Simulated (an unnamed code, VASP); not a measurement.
## Ge in VASP and in the unnamed code

```xyz
2
Lattice="0.0000 2.8109 2.8109 2.8109 0.0000 2.8109 2.8109 2.8109 0.0000" Properties=species:S:1:pos:R:3 pbc="T T T"
Ge    0.0000    0.0000    0.0000
Ge    1.4054    1.4054    1.4054
```

Alike in both runs: functional LDA; k mesh 12 × 12 × 12; occupations gaussian, width 0.05 eV; no spin polarisation.

The unnamed code relaxed the structure, and its values are those at the end. VASP's run is a single point on that final structure, the one shown.

|  | VASP | unnamed code |
| --- | --- | --- |
| version | VASP 6.6.1 | unnamed code |
| potentials or method | VASP PAW LDA potentials, release 64 (Ge_d) | scalar-relativistic, plane waves, PAW |
| plane-wave cutoff (eV) | 520 | 420 |
| valence electrons in the cell | 28 | 28 |

```csv
,VASP,unnamed code,unnamed code less VASP
pressure (GPa),0.2,0.0,-0.19
```

LDA's correlation is that of Perdew and Zunger in VASP and of Perdew and Wang (1992) in the unnamed code.

Time and hardware:

- unnamed code: 3.6 s of wall time on 8 threads of an Arm Neoverse N1, started by `dft run input.yaml --threads 8 --pin off --max-ram 10240MiB --backend cpu --events-out ev --progress --plain --runs-dir out`.

Each run was timed once on a shared host, so it is rough. The unnamed code's time covers its whole relaxation, of 4 steps. The unnamed code was a development build. These times show the scale of the cost.
